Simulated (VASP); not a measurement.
# CmAs (R-3m) in VASP: further runs, part 3 of 3

VASP 6.6.1. Earlier steps stand in the parts before.

## Step 5: Single point, PBEsol, collinear spin (24.72 Å³/atom)

This run uses another cell than the first one, of 24.72 Å³/atom.

File INCAR:

```
PREC     = Accurate       # precision mode
ENCUT    = 520            # plane-wave cutoff, eV
EDIFF    = 1E-6           # SCF threshold, eV
ISMEAR   = 0              # smearing method
SIGMA    = 0.05           # smearing width, eV
LREAL    = False          # projectors in reciprocal space
LASPH    = True           # aspherical terms in the spheres
NELM     = 150            # most SCF steps
ALGO     = Normal         # electronic algorithm
ISIF     = 2              # what is computed and relaxed
LWAVE    = False          # write WAVECAR
LCHARG   = False          # write CHGCAR
ISPIN    = 2              # spin polarisation
MAGMOM   = 7.32 0         # initial moments
LORBIT   = 11             # projections on sites
LMAXMIX  = 6              # l up to which the mixer works
GGA      = PS             # functional
NBANDS   = 22             # bands
```

File KPOINTS:

```
regular mesh
0
Gamma
  10 10 10
```

File POSCAR:

```
CmAs
1.0
    2.0601141601      1.1894074649      3.3626532777
   -2.0601141601      1.1894074649      3.3626532777
    0.0000000000     -2.3788149298      3.3626532777
Cm As
1 1
Direct
    0.5000000000      0.5000000000      0.5000000000
    0.0000000000      0.0000000000      0.0000000000
```

Potentials or basis: VASP PAW PBE potentials, release 64 (Cm, As).

Started as:

```bash
cat potpaw_PBE.64/Cm/POTCAR potpaw_PBE.64/As/POTCAR > POTCAR
mpirun -np 1 vasp_std > vasp.out
```

OUTCAR:

```text
PREC = Accurate
   ENCUT = 520
   EDIFF = 1E-6
   ISMEAR = 0
   LREAL = False
   LASPH = True
   NELM = 150
   ISIF = 2
   ISPIN = 2
   LORBIT = 11
   GGA = PS

 ion  position               nearest neighbor table
   1  0.500  0.500  0.500-   2 2.91   2 2.91   2 2.91   2 2.91   2 2.91   2 2.91
   2  0.000  0.000  0.000-   1 2.91   1 2.91   1 2.91   1 2.91   1 2.91   1 2.91

  LATTYP: Found a trigonal (rhomboedric) cell.
 ALAT       =     4.1190044351
 COS(alpha) =     0.4997028246

  Lattice vectors:

 A1 = (   2.0601141601,   1.1894074649,   3.3626532777)
[... 1416 lines left out ...]
 VOLUME and BASIS-vectors are now :
 -----------------------------------------------------------------------------
  energy-cutoff  :      520.00
  volume of cell :       49.44
      direct lattice vectors                 reciprocal lattice vectors
     2.060114160  1.189407465  3.362653278     0.242704996  0.140125795  0.099128071
    -2.060114160  1.189407465  3.362653278    -0.242704996  0.140125795  0.099128071
     0.000000000 -2.378814930  3.362653278     0.000000000 -0.280251590  0.099128071

 POSITION                                       TOTAL-FORCE (eV/Angst)
 -----------------------------------------------------------------------------------
      0.00000      0.00000      5.04398        -0.000000     -0.000000      0.000000
      0.00000      0.00000      0.00000         0.000000      0.000000     -0.000000
 -----------------------------------------------------------------------------------
    total drift:                               -0.000000      0.000000     -0.000000

  FREE ENERGIE OF THE ION-ELECTRON SYSTEM (eV)
  ---------------------------------------------------
  free  energy   TOTEN  =       -25.8793413313 eV

  energy  without entropy=      -25.8789779548  energy(sigma->0) =      -25.87915964

 total charge

# of ion       s       p       d       f       tot
--------------------------------------------------
    1        2.159   6.235   0.793   6.972  16.159
    2        1.214   1.642   0.023   0.000   2.878
--------------------------------------------------
tot          3.372   7.877   0.816   6.972  19.037

 magnetization (x)

# of ion       s       p       d       f       tot
--------------------------------------------------
    1        0.017  -0.100   0.165   6.628   6.710
    2       -0.012  -0.089   0.010   0.000  -0.091
--------------------------------------------------
tot          0.006  -0.190   0.175   6.628   6.619
```

OSZICAR:

```text
N       E                     dE             d eps       ncg     rms          rms(c)
DAV:   1     0.157221938967E+03    0.15722E+03   -0.10344E+04 10296   0.129E+03
DAV:   2    -0.154678158529E+01   -0.15877E+03   -0.14858E+03 11346   0.269E+02
[... 13 lines left out ...]
DAV:  16    -0.258800278764E+02   -0.52725E-03   -0.17132E-03 13800   0.297E-01    0.288E-01
DAV:  17    -0.258794745707E+02    0.55331E-03   -0.58552E-04 16196   0.337E-01    0.218E-01
DAV:  18    -0.258793300933E+02    0.14448E-03   -0.29019E-04 15178   0.204E-01    0.196E-01
DAV:  19    -0.258793401383E+02   -0.10045E-04   -0.16979E-04 15244   0.149E-01    0.486E-02
DAV:  20    -0.258793407293E+02   -0.59100E-06   -0.19726E-05 12928   0.339E-02    0.246E-02
DAV:  21    -0.258793413313E+02   -0.60200E-06   -0.64988E-07  7888   0.688E-03
   1 F= -.25879341E+02 E0= -.25879160E+02  d E =-.363376E-03  mag=     6.9313
```

stdout:

```text
POSCAR found type information on POSCAR CmAs
 POSCAR found :  2 types and       2 ions
 scaLAPACK will be used
 -----------------------------------------------------------------------------
|                                                                             |
|                                                                             |
|     You enforced a specific xc type in the INCAR file but a different       |
|     I HOPE YOU KNOW WHAT YOU ARE DOING!                                     |
|                                                                             |
 -----------------------------------------------------------------------------

 LDA part: xc-table for (Slater+PW92), standard interpolation
 POSCAR, INCAR and KPOINTS ok, starting setup
 FFT: planning ... GRIDC
 FFT: planning ... GRID_SOFT
 FFT: planning ... GRID
 WAVECAR not read
 entering main loop
```

Wall time 21 min (1 thread of AMD EPYC, shared host); peak memory 0.35 GiB.

What came out:

* Free energy: -25.8793 eV
* Pressure: -0.8 GPa
* Net moment: 6.93 μB per cell
* Site moments: Cm +6.71; As -0.09 μB
* Valence electrons inside the program's atomic spheres: Cm 16.16; As 2.88

Levels at points of the mesh, in eV from the Fermi level:
Spin up:
```tsv
k point	band 11	band 12	band 13	band 14	band 15	band 16	band 17	band 18	band 19	band 20
(0.00, 0.00, 0.00)	-2.36	-2.36	0.91	0.91	0.91	1.27	1.27	1.27	2.00	2.00
(0.50, 0.00, 0.00)	-2.53	-2.44	-2.44	-2.35	-2.35	3.89	3.90	3.99	4.19	8.08
(0.50, 0.50, 0.00)	-2.47	-2.39	-2.33	-1.16	0.11	0.12	3.01	3.37	5.02	5.02
(0.50, 0.50, 0.50)	-2.53	-2.44	-2.44	-2.35	-2.35	3.90	3.90	3.99	4.19	8.08
```
Spin down:
| k point | band 6 | band 7 | band 8 | band 9 | band 10 | band 11 |
| --- | --- | --- | --- | --- | --- | --- |
| (0.00, 0.00, 0.00) | -0.81 | -0.81 | -0.80 | 0.92 | 1.47 | 1.47 |
| (0.50, 0.00, 0.00) | -4.68 | -2.21 | -2.21 | 0.86 | 1.05 | 1.05 |
| (0.50, 0.50, 0.00) | -1.93 | -0.99 | -0.99 | -0.40 | 1.15 | 1.19 |
| (0.50, 0.50, 0.50) | -4.67 | -2.21 | -2.21 | 0.86 | 1.05 | 1.05 |

Caveat: the magnetic or orbital state may not be the lowest; the PAW data sets were made with another functional, which shifts forces and pressure a little; spin-orbit coupling is left out, which moves the levels of the heavy elements.

## Step 6: Relaxation of shape and atoms at fixed volume, PBEsol, collinear spin

File INCAR:

```
  ALGO = Normal
  EDIFF = 1E-6
  EDIFFG = -0.01
  ENCUT = 600
  GGA = PS
  IBRION = 2
  ISIF = 4
  ISMEAR = 0
  ISPIN = 2
  LASPH = True
  LCHARG = False
  LMAXMIX = 6
  LORBIT = 11
  LREAL = False
  LWAVE = False
  MAGMOM = 7.31 0
  NELM = 150
  NSW = 60
  PREC = Accurate
  SIGMA = 0.05
```

File KPOINTS:

```
k-points
0
Gamma
  10 10 10
```

File POSCAR:

```
CmAs
1.0
    2.0553316876      1.1866463031      3.3648608985
   -2.0553316876      1.1866463031      3.3648608985
    0.0000000000     -2.3732926063      3.3648608985
Cm As
1 1
Direct
    0.5000000000      0.5000000000      0.5000000000
    0.0000000000      0.0000000000      0.0000000000
```

Potentials or basis: VASP PAW PBE potentials, release 64 (Cm, As).

Started as:

```bash
cat potpaw_PBE.64/Cm/POTCAR potpaw_PBE.64/As/POTCAR > POTCAR
mpirun -np 1 vasp_std > vasp.out
```

Wall time 6.3 min (1 thread of Intel Xeon Platinum 8488C (Sapphire Rapids), shared host); peak memory 0.44 GiB.

The run converged. Its results:

```yaml
Free_energy: -25.8811 eV
Energy_gained_by_relaxing: 0.0 meV/atom
Ionic_steps: 2
Pressure_after_relaxing: -0.4 GPa
Net_moment: 6.93 μB per cell
Site_moments: Cm +6.71; As -0.09 μB
Valence_electrons_inside_the_program's_atomic_spheres: Cm 16.16; As 2.88
```

Final structure:
```
CELL_PARAMETERS angstrom
2.05611 1.18709 3.36232
-2.05611 1.18709 3.36232
0.00000 -2.37419 3.36232
ATOMIC_POSITIONS crystal
Cm 0.50000 0.50000 0.50000
As 0.00000 0.00000 0.00000
```

Levels at points of the mesh, in eV from the Fermi level:
Spin up:
```tsv
k point	band 13	band 14	band 15	band 16	band 17	band 18
(0.00, 0.00, 0.00)	0.90	0.91	0.91	1.28	1.28	1.28
(0.50, 0.00, 0.00)	-2.43	-2.34	-2.34	3.90	3.92	4.01
(0.50, 0.50, 0.00)	-2.33	-1.17	0.12	0.13	3.03	3.38
(0.50, 0.50, 0.50)	-2.43	-2.34	-2.34	3.90	3.90	4.00
```
Spin down:
```csv
k point,band 6,band 7,band 8,band 9,band 10,band 11
"(0.00, 0.00, 0.00)",-0.81,-0.81,-0.81,0.92,1.47,1.47
"(0.50, 0.00, 0.00)",-4.69,-2.23,-2.22,0.86,1.05,1.05
"(0.50, 0.50, 0.00)",-1.92,-0.99,-0.99,-0.42,1.15,1.19
"(0.50, 0.50, 0.50)",-4.69,-2.21,-2.21,0.86,1.05,1.05
```

Caveat: the magnetic or orbital state may not be the lowest; the PAW data sets were made with another functional, which shifts forces and pressure a little; spin-orbit coupling is left out, which moves the levels of the heavy elements.

## Step 7: Summary

| task | cell | cutoff (eV) | gap on the mesh (eV) | pressure (GPa) | moment (μB) |
| --- | --- | --- | --- | --- | --- |
| single point | a = 4.114 Å, angles 60.0°, 2 atoms | 520 | none | -0.5 | 6.93 |
| relaxation of shape and atoms at fixed volume | relaxed from a = 4.119 Å, angles 60.0°, 2 atoms | 600 | none | -0.7 | 6.93 |
| single point | a = 4.119 Å, angles 60.0°, 2 atoms | 520 | none | -0.8 | 6.93 |
| relaxation of shape and atoms at fixed volume | relaxed from a = 4.118 Å, angles 59.9°, 2 atoms | 600 | none | -0.4 | 6.93 |

Alike in all rows: level PBEsol; potentials or basis VASP PAW PBE potentials, release 64 (Cm, As); spin collinear; k mesh 10 × 10 × 10; smearing gaussian 0.05 eV.

Caveats: the magnetic or orbital state may not be the lowest; the PAW data sets were made with another functional, which shifts forces and pressure a little; spin-orbit coupling is left out, which moves the levels of the heavy elements.

Total energies depend on the potentials used, so only differences within one code and one set of settings carry meaning.
